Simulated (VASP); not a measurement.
# AcAs: elastic constants with PBE

AcAs:

```
CELL_PARAMETERS angstrom
0.00000 3.21854 3.21854
3.21854 0.00000 3.21854
3.21854 3.21854 0.00000
ATOMIC_POSITIONS crystal
Ac 0.50000 0.50000 0.50000
As 0.00000 0.00000 0.00000
```

```
Program                   : VASP 6.6.1
Task                      : elastic constants
Functional                : PBE
Potentials or basis       : VASP PAW PBE potentials, release 64 (Ac, As)
Cutoff                    : 600 eV
k mesh                    : 10 × 10 × 10
Occupations               : gaussian, width 0.05 eV
Spin                      : no spin polarisation
Dipole correction         : no
Ions in elastic constants : relaxed
Further INCAR settings    : ALGO = Normal; EDIFF = 1e-08; IBRION = 6; POTIM = 0.015; NSW = 1; ISIF = 3
```

| Property | Result |
| --- | --- |
| Elastic constants C11, C12, C44 | 139, 20, 27 GPa |
| Voigt bulk modulus | 60 GPa |
| Highest phonon frequency at Γ | 97 cm⁻¹ |

Phonon frequencies in cm⁻¹ (negative: imaginary):
| q point | frequencies |
| --- | --- |
| (0.000, 0.000, 0.000) | 0 0 0 97 97 97 |

Elastic tensor in Voigt notation (GPa, in the Cartesian axes of the cell as first typed):
```
139  20  20   0   0   0
 20 139  20   0   0   0
 20  20 139   0   0   0
  0   0   0  27   0   0
  0   0   0   0  27   0
  0   0   0   0   0  27
```

Clamped-ion elastic tensor (GPa):
```
139  20  20   0   0   0
 20 139  20   0   0   0
 20  20 139   0   0   0
  0   0   0  27   0   0
  0   0   0   0  27   0
  0   0   0   0   0  27
```

Wall time 17 min on 1 thread of Intel(R) Xeon(R) 6975P-C (Granite Rapids), with other jobs on the host, peak memory 0.67 GiB.
